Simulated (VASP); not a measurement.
# K (Im-3m) in VASP: further runs

Runs on K. Level: PBE. Tasks: single point.

All numbers are computed with VASP 6.6.1; they aren't measurements. Logs are shortened: lines on timing, memory, paths and dates and some standing lists are left out, and cuts for length are marked.

### Step 1. The cell of the first run

Symmetry: Im-3m, No. 229, cubic system. Conventional cell: a = 5.236 Å, b = 5.236 Å, c = 5.236 Å, α = 90.00°, β = 90.00°, γ = 90.00°.

### Step 2. Single point, PBE

INCAR reads:

```
SYSTEM = K
PREC     = Accurate       ! precision mode
ENCUT    = 500            ! plane-wave cutoff, eV
EDIFF    = 1E-6           ! SCF threshold, eV
ISMEAR   = 0              ! smearing method
SIGMA    = 0.1            ! smearing width, eV
LREAL    = .False.        ! projectors in reciprocal space
LASPH    = .True.         ! aspherical terms in the spheres
NELM     = 120            ! most SCF steps
ALGO     = Normal         ! electronic algorithm
ISIF     = 2              ! what is computed and relaxed
LWAVE    = .False.        ! write WAVECAR
LCHARG   = .True.         ! write CHGCAR
GGA      = PE             ! functional
LELF     = .True.         ! ELF
LVHAR    = .True.       
NBANDS   = 10             ! bands
GGA_COMPAT= .False.
```

KPOINTS reads:

```
regular mesh
0
Gamma
  6 6 6
  0 0 0
```

POSCAR reads:

```
K
1.0
   -2.6180000000      2.6180000000      2.6180000000
    2.6180000000     -2.6180000000      2.6180000000
    2.6180000000      2.6180000000     -2.6180000000
K
1
Direct
    0.0030000000      0.4330000000      0.5400000000
```

Potentials or basis: VASP PAW PBE potentials, release 64 (K_sv).

Command:

```sh
cat potpaw_PBE.64/K_sv/POTCAR > POTCAR
mpirun -np 1 vasp_std > vasp.out
```

OUTCAR:

```text
SYSTEM = K
   PREC = Accurate
   ENCUT = 500
   EDIFF = 1E-6
   ISMEAR = 0
   LREAL = .False.
   LASPH = .True.
   NELM = 120
   ISIF = 2
   GGA = PE

 ion  position               nearest neighbor table
   1  0.003  0.433  0.540-

  LATTYP: Found a body centered cubic cell.
 ALAT       =     5.2360000000

  Lattice vectors:

 A1 = (  -2.6180000000,   2.6180000000,   2.6180000000)
 A2 = (   2.6180000000,  -2.6180000000,   2.6180000000)
 A3 = (   2.6180000000,   2.6180000000,  -2.6180000000)

Analysis of symmetry for initial positions (statically):
=====================================================================
 Subroutine PRICEL returns:
 Original cell was already a primitive cell.

 Routine SETGRP: Setting up the symmetry group for a
 body centered cubic supercell.

 Subroutine GETGRP returns: Found 48 space group operations
 (whereof  1 operations were pure point group operations)
 out of a pool of 48 trial point group operations.

The static configuration has the point symmetry C_1 .
 The point group associated with its full space group is O_h .

Analysis of symmetry for dynamics (positions and initial velocities):
=====================================================================
 Subroutine PRICEL returns:
 Original cell was already a primitive cell.

 Routine SETGRP: Setting up the symmetry group for a
 body centered cubic supercell.

 Subroutine GETGRP returns: Found 48 space group operations
 (whereof  1 operations were pure point group operations)
 out of a pool of 48 trial point group operations.

The dynamic configuration has the point symmetry C_1 .
 The point group associated with its full space group is O_h .

 Subroutine INISYM returns: Found 48 space group operations
 (whereof  1 operations are pure point group operations),
 and found     1 'primitive' translations

----------------------------------------------------------------------------------------

                                     Primitive cell

  volume of cell :      71.7743

  direct lattice vectors                    reciprocal lattice vectors
    -2.618000000  2.618000000  2.618000000     0.000000000  0.190985485  0.190985485
     2.618000000 -2.618000000  2.618000000     0.190985485  0.000000000  0.190985485
     2.618000000  2.618000000 -2.618000000     0.190985485  0.190985485  0.000000000

  length of vectors
[... 74 lines left out ...]
   NSW    =      0    number of steps for IOM
   IBRION =     -1    ionic relax: 0-MD 1-quasi-New 2-CG
   NFREE  =      0    steps in history (QN), initial steepest desc. (CG)
   ISIF   =      2    stress and relaxation
   ISYM   =      2    0-nonsym 1-usesym 2-fastsym
   POTIM  = 0.5000    time-step for ionic-motion
   TEBEG  =    0.0;   TEEND  =   0.0 temperature during run
   PSTRESS=    0.0 pullay stress
   NELECT =       9.0000    total number of electrons
   NUPDOWN=      -1.0000    fix difference up-down
   EMIN   =  10.00;   EMAX   =-10.00  energy-range for DOS
   EFERMI =   0.00;   METHOD = LEGACY
   ISMEAR =     0;   SIGMA  =   0.10  broadening in eV -4-tet -1-fermi 0-gaus
   EFERMI_NEDOS =   21; number of points for ismear=-14 and -15
   IALGO  =     38    algorithm
   IMIX   =      4    mixing-type and parameters
     AMIX     =   0.40;   BMIX     =  1.00
     AMIX_MAG =   1.60;   BMIX_MAG =  1.00
  volume/ion in A,a.u.               =      71.77       484.36
  Fermi-wavevector in a.u.,A,eV,Ry     =   0.819406  1.548454  9.135317  0.671427
  Thomas-Fermi vector in A             =   1.930206
   LORBIT       =      0    0 simple, 1 ext, 2 COOP (PROOUT), +10 PAW based schemes
   GGA     = PE    functional components
   LHFCALC =     F    Hartree Fock is set to
   AEXX    =    0.0000 exact exchange contribution
   IVDW    =     0    specifies the selected vdW correction
   LEPSILON=     F    determine dielectric tensor
   LRPA    =     F    only Hartree local field effects (RPA)
 non-spin polarized calculation
 Gauss-broadening in eV      SIGMA  =   0.10
  energy-cutoff  :      500.00
  volume of cell :       71.77
 maximum number of plane-waves:      1878
 NGX is ok and might be reduce to    36

 number of electron       9.0000000 magnetization

 Free energy of the ion-electron system (eV)
  ---------------------------------------------------
  ext. energy  EPLUGINS =         0.00000000
  ---------------------------------------------------
  free energy    TOTEN  =        -1.03186966 eV

  energy without entropy =       -1.01948380  energy(sigma->0) =       -1.02567673

 E-fermi :  -0.0429     XC(G=0):  -5.7102

 val. band max:       -0.3119032185   @ k =   0.1667   0.1667   0.1667
 cond. band min:      -0.0317685040   @ k =   0.3333   0.1667   0.0000
 fundamental gap:      0.2801347145
 Fermi energy:        -0.0428912631

 k-point     1 :       0.0000    0.0000    0.0000
  band No.  band energies     occupation
      1     -32.1820      2.00000
      2     -15.6298      2.00000
      3     -15.6298      2.00000
      4     -15.6298      2.00000
      5      -2.2566      2.00000
      6       4.2530      0.00000
      7       4.2530      0.00000
      8       4.2530      0.00000
      9       5.1782      0.00000
     10       5.1782      0.00000
[... 183 lines left out ...]
 k-point    16 :       0.5000    0.5000    0.5000
  band No.  band energies     occupation
      1     -32.1738      2.00000
      2     -15.6828      2.00000
      3     -15.6828      2.00000
      4     -15.6828      2.00000
      5       1.5954      0.00000
      6       1.5954      0.00000
      7       3.4781      0.00000
      8       3.4781      0.00000
      9       3.4781      0.00000
     10       5.5997      0.00000

------------------------ aborting loop because EDIFF is reached ----------------------------------------

  FORCE on cell =-STRESS in cart. coord.  units (eV):
  Direction    XX          YY          ZZ          XY          YZ          ZX
  --------------------------------------------------------------------------------------
  -------------------------------------------------------------------------------------
  Total        0.0551264      0.0551264      0.0551264      0.0000000      0.0000000     -0.0000000
  in kB        1.2305556      1.2305556      1.2305556      0.0000000      0.0000000     -0.0000000
  external PRESSURE =       1.2305556 kB  Pullay stress =       0.0000000 kB

 VOLUME and BASIS-vectors are now :
 -----------------------------------------------------------------------------
  energy-cutoff  :      500.00
  volume of cell :       71.77
      direct lattice vectors                 reciprocal lattice vectors
    -2.618000000  2.618000000  2.618000000     0.000000000  0.190985485  0.190985485
     2.618000000 -2.618000000  2.618000000     0.190985485  0.000000000  0.190985485
     2.618000000  2.618000000 -2.618000000     0.190985485  0.190985485  0.000000000

 POSITION                                       TOTAL-FORCE (eV/Angst)
 -----------------------------------------------------------------------------------
      2.53946      0.28798     -0.27227        -0.000000     -0.000000      0.000000
 -----------------------------------------------------------------------------------
    total drift:                                0.000002      0.000001     -0.000006

  FREE ENERGIE OF THE ION-ELECTRON SYSTEM (eV)
  ---------------------------------------------------
  free  energy   TOTEN  =        -1.0318696569 eV

  energy  without entropy=       -1.0194838033  energy(sigma->0) =       -1.02567673
```

OSZICAR:

```text
N       E                     dE             d eps       ncg     rms          rms(c)
DAV:   1     0.469366399259E+02    0.46937E+02   -0.38829E+03   320   0.643E+02
DAV:   2     0.180676893014E+01   -0.45130E+02   -0.44609E+02   340   0.198E+02
DAV:   3    -0.101410328328E+01   -0.28209E+01   -0.28177E+01   624   0.337E+01
DAV:   4    -0.103115004750E+01   -0.17047E-01   -0.17044E-01   374   0.278E+00
DAV:   5    -0.103135860550E+01   -0.20856E-03   -0.20855E-03   506   0.209E-01    0.209E+00
DAV:   6    -0.103142568819E+01   -0.67083E-04   -0.13591E-03   474   0.233E-01    0.129E+00
DAV:   7    -0.103179976956E+01   -0.37408E-03   -0.28059E-03   468   0.333E-01    0.538E-02
DAV:   8    -0.103185786779E+01   -0.58098E-04   -0.14057E-04   416   0.136E-01    0.182E-02
DAV:   9    -0.103187013429E+01   -0.12266E-04   -0.12959E-05   402   0.248E-02    0.548E-03
DAV:  10    -0.103186965695E+01    0.47734E-06   -0.19992E-06   496   0.102E-02
   1 F= -.10318697E+01 E0= -.10256767E+01  d E =-.123859E-01
```

stdout:

```text
POSCAR found type information on POSCAR K
 POSCAR found :  1 types and       1 ions
 scaLAPACK will be used
 LDA part: xc-table for (Slater+PW92), standard interpolation
 POSCAR, INCAR and KPOINTS ok, starting setup
 FFT: planning ... GRIDC
 FFT: planning ... GRID_SOFT
 FFT: planning ... GRID
 WAVECAR not read
 entering main loop
```

It took 10 s on 1 thread of AMD EPYC 7R13 (Zen 3), shared host; peak memory 0.17 GiB.

Results:

- Free energy: -1.0319 eV
- Pressure: 0.1 GPa
- Band gap on the k mesh: zero (an odd number of electrons rules out a gap without spin polarisation)

Levels at points of the mesh, in eV from the Fermi level:
| k point | band 1 | band 2 | band 3 | band 4 | band 5 | band 6 | band 7 | band 8 |
| --- | --- | --- | --- | --- | --- | --- | --- | --- |
| (0.00, 0.00, 0.00) | -32.14 | -15.59 | -15.59 | -15.59 | -2.21 | 4.30 | 4.30 | 4.30 |
| (0.50, 0.00, 0.00) | -32.13 | -15.66 | -15.61 | -15.59 | 0.42 | 0.68 | 3.15 | 4.90 |
| (0.50, 0.50, 0.50) | -32.13 | -15.64 | -15.64 | -15.64 | 1.64 | 1.64 | 3.52 | 3.52 |

### Step 3. Single point, PBE

INCAR reads:

```
SYSTEM = K
PREC = Accurate
ENCUT = 500
EDIFF = 1E-6
ISMEAR = -5
SIGMA = 0.1
LREAL = .FALSE.
LASPH = .TRUE.
NELM = 120
ALGO = Normal
ISIF = 2
LWAVE = .FALSE.
LCHARG = .FALSE.
GGA = PE
NBANDS = 10
GGA_COMPAT = .FALSE.
```

KPOINTS reads:

```
Automatic mesh
0
G
  6 6 6
  0 0 0
```

Changes to POSCAR since step 2:

```diff
@@ -8,2 +8,2 @@
 Direct
-    0.0030000000      0.4330000000      0.5400000000
+    0.0000000000      0.0000000000      0.0000000000
```

Potentials or basis: VASP PAW PBE potentials, release 64 (K_sv).

Command:

```sh
cat potpaw_PBE.64/K_sv/POTCAR > POTCAR
mpirun -np 1 vasp_std > vasp.out
```

It took 8.6 s on 1 thread of AMD EPYC 7R13 (Zen 3), shared host; peak memory 0.17 GiB.

It converged, with:

* Free energy: -1.0564 eV
* Pressure: 0.1 GPa
* Band gap on the k mesh: zero (an odd number of electrons rules out a gap without spin polarisation)

Levels at points of the mesh, in eV from the Fermi level:
```
           k point  band 1  band 2  band 3  band 4  band 5  band 6  band 7  band 8  band 9
(0.00, 0.00, 0.00)  -32.17  -15.62  -15.62  -15.62   -2.24    4.27    4.27    4.27    5.19
(0.50, 0.00, 0.00)  -32.16  -15.69  -15.64  -15.62    0.39    0.65    3.12    4.87    5.73
(0.50, 0.50, 0.50)  -32.16  -15.67  -15.67  -15.67    1.61    1.61    3.49    3.49    3.49
```

Caveat: tetrahedron occupations give inexact forces and stress in metals.

### Step 4. Single point, PBE

INCAR reads:

```
ALGO = Normal
EDIFF = 1E-6
ENCUT = 500
GGA = PE
GGA_COMPAT = F
ISIF = 2
ISMEAR = 1
LASPH = T
LCHARG = F
LREAL = F
LWAVE = F
NBANDS = 10
NELECT = 9.1
NELM = 120
PREC = Accurate
SIGMA = 0.057
```

KPOINTS reads:

```
k-points
0
Gamma
  6 6 6
```

POSCAR is that of step 3.

Command:

```sh
cat potpaw_PBE.64/K_sv/POTCAR > POTCAR
mpirun -np 1 vasp_std > vasp.out
```

Run time: 9.3 s. Hardware: 1 thread of AMD EPYC 7R13 (Zen 3), shared host; peak memory 0.17 GiB.

Results (log left out):

| Item | Value |
| --- | --- |
| Free energy | -1.0314 eV |

Levels at points of the mesh, in eV from the Fermi level:
| k point | band 2 | band 3 | band 4 | band 5 | band 6 | band 7 |
| --- | --- | --- | --- | --- | --- | --- |
| (0.00, 0.00, 0.00) | -15.54 | -15.54 | -15.54 | -2.24 | 4.31 | 4.31 |
| (0.50, 0.00, 0.00) | -15.61 | -15.56 | -15.54 | 0.40 | 0.65 | 3.15 |
| (0.50, 0.50, 0.50) | -15.59 | -15.59 | -15.59 | 1.62 | 1.62 | 3.50 |

Caveat: the cell carries a net charge on a neutralising background, which shifts energy and pressure; the cell is charged against a uniform background, so pressure and absolute levels hang on convention.

The gap in the log of VASP goes by the Fermi energy; the results here count the filled bands.